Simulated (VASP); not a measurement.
SnTe, 2 atoms in the cell. It takes space group Fm-3m (No. 225, cubic). The conventional cell has a = 6.379 Å, b = 6.379 Å, c = 6.379 Å, α = 90.00°, β = 90.00°, γ = 90.00°. Within 4.2 Å of Sn (site symmetry m-3m) lie 6 Te at 3.19 Å. Within 4.2 Å of Te (site symmetry m-3m) lie 6 Sn at 3.19 Å. 

- Program: VASP 6.6.1
- Task: single point
- Functional: HSE06
- Potentials or basis: VASP PAW PBE potentials, release 64 (Sn_d, Te)
- Cutoff: 400 eV
- k mesh: 4 × 4 × 4
- Occupations: fermi-dirac, width 0.02 eV
- Spin: no spin polarisation
- Dipole correction: no
- Grid for exact exchange (PRECFOCK): Normal
- Further INCAR settings: ALGO = Normal; EDIFF = 1e-06; NBANDS = 17
- Share of exact exchange: 0.25
- Screening parameter: 0.2079 1/Å

Potentials or basis: VASP PAW PBE potentials, release 64 (Sn_d, Te).

Command:

```console
$ cat potpaw_PBE.64/Sn_d/POTCAR potpaw_PBE.64/Te/POTCAR > POTCAR
$ cp INCAR.step1 INCAR
$ mpirun -np 1 vasp_std > vasp.out
$ cp INCAR.step2 INCAR
$ mpirun -np 1 vasp_std > vasp.out
```

Hardware: 1 thread of Intel Xeon 8481C (shared host).

Question: How long does it take, and how much memory?

Answer: It took 7.8 min on 1 thread of Intel Xeon 8481C, on a shared host, peak memory 0.28 GiB. Counts: k points 8.
